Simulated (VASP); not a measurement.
A run of VASP 6.6.1:

Contents of INCAR:

```
ALGO = Normal
EDIFF = 1E-6
ENCUT = 820
GGA_COMPAT = False
ISIF = 2
ISMEAR = 0
ISPIN = 2
LASPH = True
LCHARG = False
LDAU = True
LDAUJ = 0 0
LDAUL = 2 -1
LDAUPRINT = 1
LDAUTYPE = 2
LDAUU = 6 0
LMAXMIX = 4
LORBIT = 11
LREAL = False
LWAVE = False
MAGMOM = 1 1 0 0
NBANDS = 37
NELM = 200
PREC = Accurate
SIGMA = 0.05
```

Contents of KPOINTS:

```
k-points
0
Gamma
  8 8 5
```

The input POSCAR:

```
CuO
1.0
    2.3446497600     -1.7133998200      0.0000000000
    2.3446497600      1.7133998200      0.0000000000
   -0.8605499100      0.0000000000      5.0594394800
Cu O
2 2
Direct
    0.0032000000      0.4968000000      0.0000000000
    0.4968000000      0.0032000000      0.5000000000
    0.5714000000      0.4056000000      0.2537000000
    0.4056000000      0.5714000000      0.7537000000
```

Potentials or basis: VASP PAW LDA potentials, release 64 (Cu_sv_GW, O).

Run with:

```bash
$ cat potpaw_LDA.64/Cu_sv_GW/POTCAR potpaw_LDA.64/O/POTCAR > POTCAR
$ mpirun -np 1 vasp_std > vasp.out
```

Hardware: 1 thread of AMD EPYC 9R14 (Zen 4), with other jobs on the host.

Task: How long does it take, and how much memory?

Result: Wall time 9.3 min on 1 thread of AMD EPYC 9R14 (Zen 4) (shared host), peak memory 0.45 GiB. Counts: scf iterations 16, k points 93.
